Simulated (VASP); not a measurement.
# Pb (P-1) in VASP: single point with PBEsol

Aim: the single point of Pb with PBEsol.

Program: VASP 6.6.1. These are calculated values, not measurements. Logs are shortened: lines on timing, memory, paths and dates and some standing lists are left out, and cuts for length are marked.

## Step 1: The cell of the first run

The typed cell holds 1 atom: a = 3.456 Å, b = 3.453 Å, c = 3.398 Å, α = 108.08°, β = 111.09°, γ = 109.48°.

## Step 2: Single point, PBEsol

INCAR

```
SYSTEM = Pb
  PREC = Accurate
  ENCUT = 500
  EDIFF = 1E-6
  ISMEAR = 1
  SIGMA = 0.15
  LREAL = .FALSE.
  LASPH = .TRUE.
  NELM = 120
  ALGO = Normal
  ISIF = 2
  LWAVE = .FALSE.
  LCHARG = .TRUE.
  GGA = PS
  LELF = .TRUE.
  LVHAR = .TRUE.
  NBANDS = 13
  GGA_COMPAT = .FALSE.
```

KPOINTS

```
regular mesh
0
G
  6 6 6
  0 0 0
```

POSCAR

```
Pb
1.0
   -2.0256600000      1.9637000000      1.9954900000
    2.0351000000     -1.9514300000      1.9926600000
    1.9882000000      1.9139700000     -1.9832200000
Pb
1
Direct
    0.0000000000      0.0000000000      0.0000000000
```

Potentials or basis: VASP PAW PBE potentials, release 64 (Pb_d).

On the command line:

```console
$ cat potpaw_PBE.64/Pb_d/POTCAR > POTCAR
$ mpirun -np 1 vasp_std > vasp.out
```

OUTCAR:

```text
SYSTEM = Pb
   PREC = Accurate
   ENCUT = 500
   EDIFF = 1E-6
   ISMEAR = 1
   LREAL = .FALSE.
   LASPH = .TRUE.
   NELM = 120
   ISIF = 2
   GGA = PS

 ion  position               nearest neighbor table
   1  0.000  0.000  0.000-

  LATTYP: Found a triclinic cell.
 ALAT       =     8.9168425912
 B/A-ratio  =     0.6338425098
 C/A-ratio  =     0.3839422165
 COS(alpha) =     0.0028207295
 COS(beta)  =     0.2651082807
 COS(gamma) =     0.9479574875

  Lattice vectors:

 A1 = (   4.0044200000,  -0.0620000000,  -7.9668600000)
 A2 = (   4.0138600000,  -0.0497300000,  -3.9787100000)
 A3 = (  -1.9976400000,  -1.9262400000,  -2.0049300000)

Analysis of symmetry for initial positions (statically):
=====================================================================
 Subroutine PRICEL returns:
 Original cell was already a primitive cell.

 Routine SETGRP: Setting up the symmetry group for a
 triclinic supercell.

 Subroutine GETGRP returns: Found  2 space group operations
 (whereof  2 operations were pure point group operations)
 out of a pool of  2 trial point group operations.

The static configuration has the point symmetry S_2 .

Analysis of symmetry for dynamics (positions and initial velocities):
=====================================================================
 Subroutine PRICEL returns:
 Original cell was already a primitive cell.

 Routine SETGRP: Setting up the symmetry group for a
 triclinic supercell.

 Subroutine GETGRP returns: Found  2 space group operations
 (whereof  2 operations were pure point group operations)
 out of a pool of  2 trial point group operations.

The dynamic configuration has the point symmetry S_2 .

 Subroutine INISYM returns: Found  2 space group operations
 (whereof  2 operations are pure point group operations),
 and found     1 'primitive' translations

----------------------------------------------------------------------------------------

                                     Primitive cell

  volume of cell :      31.1063

  direct lattice vectors                    reciprocal lattice vectors
    -2.025660000  1.963700000  1.995490000     0.001807462  0.257113383  0.249947509
     2.035100000 -1.951430000  1.992660000     0.247980181  0.001604052  0.250150918
     1.988200000  1.913970000 -1.983220000     0.250979196  0.260315807 -0.001394962

  length of vectors
     3.455632571  3.452593942  3.398438166     0.358586553  0.352238875  0.361603128

  position of ions in fractional coordinates (direct lattice)
     0.000000000  0.000000000  0.000000000

  ion indices of the primitive-cell ions
   primitive index   ion index
                 1           1

----------------------------------------------------------------------------------------

 KPOINTS: regular mesh

Automatic generation of k-mesh.
 Grid dimensions read from file:
 generate k-points for:    6    6    6

 Generating k-lattice:

  Cartesian coordinates                     Fractional coordinates (reciprocal lattice)
     0.000301244  0.042852230  0.041657918     0.166666667  0.000000000 -0.000000000
     0.041330030  0.000267342  0.041691820     0.000000000  0.166666667  0.000000000
     0.041829866  0.043385968 -0.000232494    -0.000000000  0.000000000  0.166666667

  Length of vectors
     0.059764425  0.058706479  0.060267188

  Shift w.r.t. Gamma in fractional coordinates (k-lattice)
     0.000000000  0.000000000  0.000000000

 Subroutine IBZKPT returns following result:
 ===========================================

 Found    112 irreducible k-points:

 Following reciprocal coordinates:
            Coordinates               Weight
  0.000000  0.000000  0.000000      1.000000
  0.166667 -0.000000  0.000000      2.000000
  0.333333 -0.000000  0.000000      2.000000
  0.500000 -0.000000  0.000000      1.000000
 -0.000000  0.166667  0.000000      2.000000
  0.166667  0.166667 -0.000000      2.000000
[... 16 lines left out ...]
  0.333333 -0.000000  0.166667      2.000000
  0.500000 -0.000000  0.166667      2.000000
 [... further k-points ...]
   k-points           NKPTS =    112   k-points in BZ     NKDIM =    112   number of bands    NBANDS=     13
   number of dos      NEDOS =    301   number of ions     NIONS =      1
   total plane-waves  NPLWV =  21952
   dimension x,y,z NGX =    28 NGY =   28 NGZ =   28
   dimension x,y,z NGXF=    56 NGYF=   56 NGZF=   56
   ions per type =               1
   NGX,Y,Z   is equivalent  to a cutoff of  13.47, 13.48, 13.70 a.u.
   NGXF,Y,Z  is equivalent  to a cutoff of  26.94, 26.96, 27.39 a.u.
 SYSTEM =  Pb
   PREC   = accura    normal or accurate (medium, high low for compatibility)
   ISTART =      0    job   : 0-new  1-cont  2-samecut
   ICHARG =      2    charge: 1-file 2-atom 10-const
   ISPIN  =      1    spin polarized calculation?
   LNONCOLLINEAR =      F non collinear calculations
   LSORBIT =      F    spin-orbit coupling
   LASPH  =      T    aspherical Exc in radial PAW
   ENCUT  =  500.0 eV  36.75 Ry    6.06 a.u.   6.30  6.29  6.20*2*pi/ulx,y,z
   NELM   =    120;   NELMIN=  2; NELMDL= -5     # of ELM steps
   EDIFF  = 0.1E-05   stopping-criterion for ELM
   LREAL  =      F    real-space projection
   EDIFFG = 0.1E-04   stopping-criterion for IOM
   NSW    =      0    number of steps for IOM
   IBRION =     -1    ionic relax: 0-MD 1-quasi-New 2-CG
   NFREE  =      0    steps in history (QN), initial steepest desc. (CG)
   ISIF   =      2    stress and relaxation
   ISYM   =      2    0-nonsym 1-usesym 2-fastsym
   POTIM  = 0.5000    time-step for ionic-motion
   TEBEG  =    0.0;   TEEND  =   0.0 temperature during run
   PSTRESS=    0.0 pullay stress
   NELECT =      14.0000    total number of electrons
   NUPDOWN=      -1.0000    fix difference up-down
   EMIN   =  10.00;   EMAX   =-10.00  energy-range for DOS
   EFERMI =   0.00;   METHOD = LEGACY
   ISMEAR =     1;   SIGMA  =   0.15  broadening in eV -4-tet -1-fermi 0-gaus
   EFERMI_NEDOS =   21; number of points for ismear=-14 and -15
   IALGO  =     38    algorithm
   IMIX   =      4    mixing-type and parameters
     AMIX     =   0.40;   BMIX     =  1.00
     AMIX_MAG =   1.60;   BMIX_MAG =  1.00
  volume/ion in A,a.u.               =      31.11       209.92
  Fermi-wavevector in a.u.,A,eV,Ry     =   1.254588  2.370828 21.415453  1.573991
  Thomas-Fermi vector in A             =   2.388386
   LORBIT       =      0    0 simple, 1 ext, 2 COOP (PROOUT), +10 PAW based schemes
   GGA     = PS    functional components
   LHFCALC =     F    Hartree Fock is set to
   AEXX    =    0.0000 exact exchange contribution
   IVDW    =     0    specifies the selected vdW correction
   LEPSILON=     F    determine dielectric tensor
   LRPA    =     F    only Hartree local field effects (RPA)
 non-spin polarized calculation
 Methfessel and Paxton  Order N= 1 SIGMA  =   0.15
  energy-cutoff  :      500.00
  volume of cell :       31.11
 maximum number of plane-waves:       800
 NGX is ok and might be reduce to    28

 number of electron      14.0000001 magnetization

 Free energy of the ion-electron system (eV)
  ---------------------------------------------------
  ext. energy  EPLUGINS =         0.00000000
  ---------------------------------------------------
  free energy    TOTEN  =        -3.95749399 eV

  energy without entropy =       -3.95837213  energy(sigma->0) =       -3.95778671

 E-fermi :   6.7281     XC(G=0): -10.2244

 val. band max:        6.6906892917   @ k =   0.3333   0.3333   0.1667
 cond. band min:       6.7407191485   @ k =  -0.3333   0.3333   0.3333
 fundamental gap:      0.0500298568
 Fermi energy:         6.7281294148

 k-point     1 :       0.0000    0.0000    0.0000
  band No.  band energies     occupation
      1     -10.2408      2.00000
      2     -10.2107      2.00000
      3     -10.1975      2.00000
      4      -9.9972      2.00000
      5      -9.9849      2.00000
      6      -4.7865      2.00000
      7      14.0372      0.00000
      8      14.1522      0.00000
      9      14.4504      0.00000
     10      17.7128      0.00000
     11      17.8547      0.00000
     12      18.2050      0.00000
     13      18.2073      0.00000

 k-point     2 :       0.1667   -0.0000    0.0000
  band No.  band energies     occupation
      1     -10.2511      2.00000
      2     -10.1849      2.00000
      3     -10.1299      2.00000
      4     -10.0053      2.00000
      5      -9.9922      2.00000
      6      -4.2311      2.00000
      7      10.3963      0.00000
      8      12.6308      0.00000
      9      13.5111      0.00000
     10      15.8278      0.00000
     11      16.7672      0.00000
     12      18.1164      0.00000
     13      20.2851      0.00000

 k-point     3 :       0.3333   -0.0000    0.0000
  band No.  band energies     occupation
      1     -10.2900      2.00000
      2     -10.1940      2.00000
      3     -10.0102      2.00000
      4      -9.9866      2.00000
      5      -9.9494      2.00000
      6      -2.6221      2.00000
      7       5.6064      2.00000
      8      10.7695      0.00000
      9      12.2162      0.00000
     10      14.4488      0.00000
     11      15.8189      0.00000
     12      19.5127      0.00000
     13      21.2231      0.00000
[... 305 lines left out ...]
 k-point    23 :       0.3333   -0.0000    0.1667
  band No.  band energies     occupation
      1     -10.2664      2.00000
      2     -10.1739      2.00000
      3     -10.0204      2.00000
      4      -9.9959      2.00000
      5      -9.9069      2.00000
      6      -1.2536      2.00000
      7       4.0563      2.00000
      8       8.0651     -0.00000
      9      10.8792      0.00000
     10      15.3445      0.00000
     11      18.4068      0.00000
     12      18.9395      0.00000
     13      21.8983      0.00000

 k-point    24 :       0.5000   -0.0000    0.1667
  band No.  band energies     occupation
      1     -10.2637      2.00000
      2     -10.1722      2.00000
      3     -10.0118      2.00000
      4     -10.0051      2.00000
      5      -9.9150      2.00000
      6      -1.3451      2.00000
      7       4.2036      2.00000
      8       7.9597     -0.00000
      9      10.9478      0.00000
     10      15.3417      0.00000
     11      18.9237      0.00000
     12      19.2525      0.00000
     13      20.9909      0.00000

 [... further k-points ...]
[... 5 lines left out ...]
  --------------------------------------------------------------------------------------
  -------------------------------------------------------------------------------------
  Total       -0.4915005     -0.2086675     -0.4198395      0.0932967     -0.0345459     -0.0380318
  in kB      -25.3154427    -10.7477228    -21.6244436      4.8053797     -1.7793372     -1.9588804
  external PRESSURE =     -19.2292031 kB  Pullay stress =       0.0000000 kB

 VOLUME and BASIS-vectors are now :
 -----------------------------------------------------------------------------
  energy-cutoff  :      500.00
  volume of cell :       31.11
      direct lattice vectors                 reciprocal lattice vectors
    -2.025660000  1.963700000  1.995490000     0.001807462  0.257113383  0.249947509
     2.035100000 -1.951430000  1.992660000     0.247980181  0.001604052  0.250150918
     1.988200000  1.913970000 -1.983220000     0.250979196  0.260315807 -0.001394962

 POSITION                                       TOTAL-FORCE (eV/Angst)
 -----------------------------------------------------------------------------------
      0.00000      0.00000      0.00000         0.000000      0.000000      0.000000
 -----------------------------------------------------------------------------------
    total drift:                               -0.000000     -0.000000     -0.000000

  FREE ENERGIE OF THE ION-ELECTRON SYSTEM (eV)
  ---------------------------------------------------
  free  energy   TOTEN  =        -3.9574939938 eV

  energy  without entropy=       -3.9583721347  energy(sigma->0) =       -3.95778671
```

It took 27 s on 1 thread of Intel Xeon 8481C, shared host; peak memory 0.18 GiB.

What came out:

- Free energy: -3.9575 eV
- Pressure: -1.9 GPa
- Band gap on the k mesh: zero (bands 7 and 8 overlap by 9.25 eV)

Levels at points of the mesh, in eV from the Fermi level:
```tsv
k point	band 5	band 6	band 7	band 8	band 9	band 10
(0.00, 0.00, 0.00)	-16.71	-11.51	7.31	7.42	7.72	10.98
(0.50, 0.00, 0.00)	-16.58	-7.76	-3.83	3.31	4.97	7.30
(0.00, 0.50, 0.00)	-16.59	-7.93	-3.92	3.73	5.54	7.81
(0.50, 0.50, 0.00)	-16.59	-7.88	-3.88	3.52	5.12	7.52
(0.00, 0.00, 0.50)	-16.57	-7.64	-3.80	3.27	4.99	7.30
(0.50, 0.00, 0.50)	-16.58	-7.87	-3.90	3.69	5.49	7.78
(0.00, 0.50, 0.50)	-16.58	-7.68	-3.80	3.25	4.91	7.25
(0.50, 0.50, 0.50)	-16.60	-5.20	-0.54	-0.37	0.13	4.47
```

Caveat: the k points lie up to 0.37 Å⁻¹ apart, too coarse for converged energies and pressures of a metal; the PAW data sets were made with another functional, which shifts forces and pressure a little; spin-orbit coupling is left out, which moves the levels of the heavy elements.

The gap in the log of VASP goes by the Fermi energy; the results here count the filled bands.